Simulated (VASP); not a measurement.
A run of VASP 6.6.1 is set up as follows.

File INCAR:

```
SYSTEM = Ti7SiO15
  PREC = Accurate
  ENCUT = 520
  EDIFF = 1E-6
  ISMEAR = -1
  SIGMA = 0.01
  LREAL = .FALSE.
  LASPH = .TRUE.
  NELM = 120
  ALGO = Normal
  ISIF = 2
  LWAVE = .FALSE.
  LCHARG = .TRUE.
  GGA = PE
  LELF = .TRUE.
  LVHAR = .TRUE.
  NELECT = 176.0
  NBANDS = 106
  GGA_COMPAT = .FALSE.
```

File KPOINTS:

```
Automatic mesh
0
Gamma
  1 1 1
  0.25 0.25 0.25
```

Contents of POSCAR:

```
Ti7SiO15
1.0
    4.6435389800      4.6435389800      0.0000000000
   -4.6435389800      4.6435389800      0.0000000000
    0.0000000000      0.0000000000      5.9273749100
Ti Si O
7 1 15
Direct
   -0.0105886509      0.5130607314     -0.0030351671
    0.5204924607      0.0573254405      0.0073813518
    0.0072645261      0.0045768412      0.2571361589
   -0.0194821995      0.5090287823      0.4914563494
    0.4902198199     -0.0383008794      0.4992211072
    0.0063403701      0.0075893796      0.7578341654
    0.4890320333      0.4768165795      0.7242370518
    0.4436862202      0.4631992804      0.2827184834
    0.2001666252      0.5049262840      0.2478727140
    0.6934431719     -0.0079182884      0.2410936085
    0.0032478122      0.1975825494     -0.0043229440
   -0.0012576113      0.8067701294     -0.0034175443
    0.5078263332      0.3565942529      0.0344668759
    0.3153405723     -0.0007148044      0.2384131195
    0.8133714903      0.5011346372      0.2503964232
    0.2156271305      0.5079937388      0.7636296136
    0.6898817473      0.0064218472      0.7514773294
    0.0066609022      0.1973994584      0.4999695107
    0.4988577815      0.6634335983      0.4578245659
    0.0035579463      0.8069927405      0.4958003589
    0.4874426343      0.2928993277      0.4870363185
    0.3187297374     -0.0164304842      0.7563435053
    0.7965868422      0.5096736889      0.7503500831
```

Potentials or basis: VASP PAW PBE potentials, release 64 (Ti_sv, Si, O).

Launch:

```sh
$ cat potpaw_PBE.64/Ti_sv/POTCAR potpaw_PBE.64/Si/POTCAR potpaw_PBE.64/O/POTCAR > POTCAR
$ mpirun -np 1 vasp_std > vasp.out
```

(1) What does it give for the largest force?

Answers

(1) 0.173 eV/Å.

Caveat: the cell carries a net charge on a neutralising background, which shifts energy and pressure.

Run time: the PBE single point behind this (23 atoms in its input) took 7.8 min of wall time on one MPI rank of Intel Xeon (Emerald Rapids). The host was shared with other jobs, which can slow a run.
